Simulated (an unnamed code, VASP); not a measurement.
**Two plane-wave programs on LaCuIr4**

```
La Cu Ir
1.0
     0.00000    3.76554    3.76554
     3.76554    0.00000    3.76554
     3.76554    3.76554    0.00000
La Cu Ir
1 1 4
Direct
  0.00000 0.00000 0.00000
  0.75000 0.75000 0.75000
  0.87379 0.37540 0.37540
  0.37540 0.37540 0.37540
  0.37540 0.87379 0.37540
  0.37540 0.37540 0.87379
```

Change from the starting cell: species swapped into the YbCu4Au type (F-43m, No. 216).

Alike in both runs: functional PBE; k mesh 4 × 4 × 4; occupations gaussian, width 0.1 eV; no spin polarisation.

The unnamed code relaxed the structure, and its values are those at the end. VASP's run is a single point on that final structure, the one shown.

```csv
,VASP,unnamed code
version,VASP 6.6.1,unnamed code
potentials or method,"VASP PAW PBE potentials, release 64 (La, Cu, Ir)","scalar-relativistic, plane waves, PAW"
plane-wave cutoff (eV),520,420
valence electrons in the cell,58,98
```

The unnamed code gave:

* gap on the k mesh at the Fermi level (eV): none
* pressure (GPa): 0.0
* rms of the force components (eV/Å): 0.008

Problem. Estimate VASP's values.

Solution. gap on the k mesh at the Fermi level (eV): none; pressure (GPa): 0.1; rms of the force components (eV/Å): 0.013.

A gap of «none» marks a metal or a gap that the smearing closes. With one functional, cell and mesh, what is left measures potentials, basis and numerics. VASP's potentials hold 58 valence electrons a cell and the unnamed code's 98, so a difference there can come from the potentials and not from the codes.

The k mesh is coarse, so the values compare programs but aren't converged. Spin-orbit coupling is off throughout.

Time and hardware:

|  | unnamed code | VASP |
| --- | --- | --- |
| wall time | 12 s | not given |
| run on | 1 thread | 1 core |
| processor | Intel Xeon 6975P-C (Granite Rapids) | Intel Xeon 6975P-C (Granite Rapids) |
| launch command | `dft run input.yaml --threads 1 --pin off --max-ram 2560MiB --backend cpu --events-out ev --progress --plain --runs-dir out` | `mpirun -np 1 vasp_std > vasp.out` |

Each run was timed once on a shared host, so it is rough. The unnamed code's time covers its whole relaxation, of 5 steps. The unnamed code was a development build.
